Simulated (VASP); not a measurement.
**O: electric field gradients with PBEsol**

The system is O.

```
CELL_PARAMETERS angstrom
1.42335 0.82177 3.47647
-1.42335 0.82177 3.47647
0.00000 -1.64354 3.47647
ATOMIC_POSITIONS crystal
O 0.05770 0.05770 0.05770
O 0.94230 0.94230 0.94230
```

This cell differs from its parent crystal: zz strain of +2 %.

- Program: VASP 6.6.1
- Task: electric field gradients
- Functional: PBEsol
- Potentials or basis: VASP PAW PBE potentials, release 64 (O)
- Cutoff: 520 eV
- k mesh: 10 × 10 × 10
- Occupations: fermi-dirac, width 0.02 eV
- Spin: no spin polarisation
- Dipole correction: no
- Further INCAR settings: ALGO = Normal; EDIFF = 1e-08; NBANDS = 13

The pressure is -0.3 GPa, the largest force is 1.702 eV/Å and the band gap on the k mesh is zero (bands 6 and 7 overlap by 1.31 eV). The largest electric field gradient by atom is O +122.6 V/Å².

Forces on the atoms (eV/Å):
```
O    0.000  0.000  1.702
O    0.000  0.000 -1.702
```

Stress tensor (GPa, compression positive):
```
-8.91  0.00  0.00
 0.00 -8.91  0.00
 0.00  0.00 17.00
```

Levels at points of the mesh, in eV from the Fermi level:
```csv
k point,band 2,band 3,band 4,band 5,band 6,band 7,band 8,band 9,band 10,band 11
"(0.00, 0.00, 0.00)",-13.82,-8.87,-6.17,-6.17,0.57,0.57,8.20,11.01,14.55,18.17
"(0.50, 0.00, 0.00)",-13.62,-8.52,-7.63,-6.57,-0.79,0.09,10.06,12.58,13.05,17.39
"(0.50, 0.50, 0.00)",-13.95,-8.33,-7.05,-6.76,-1.35,0.57,9.46,11.75,15.04,15.16
"(0.50, 0.50, 0.50)",-14.93,-6.90,-6.26,-6.26,0.79,0.79,7.44,8.55,13.28,20.53
```

Electric field gradients, principal values (V/Å²):
| atom | least | middle | greatest (by size) |
| --- | --- | --- | --- |
| 1 O | -61.280 | -61.280 | 122.559 |
| 2 O | -61.280 | -61.280 | 122.559 |

It took 100 s on 1 thread of Intel Xeon 8481C, with other jobs on the host, peak memory 0.17 GiB.

Caveat: the cell differs from its parent crystal (zz strain of +2 %); the standard files for N, O and F lose accuracy on very short bonds; spin is off for a triplet molecule; the stress differs along the axes, from -9 to 17 GPa; this functional lacks dispersion, which holds the molecules together, so the pressure and a relaxed volume are unreliable; without QUAD_EFG the Cq values of the log hold for a quadrupole moment of 1 mb, not for the nuclei; the PAW data sets were made with another functional, which shifts forces and pressure a little.
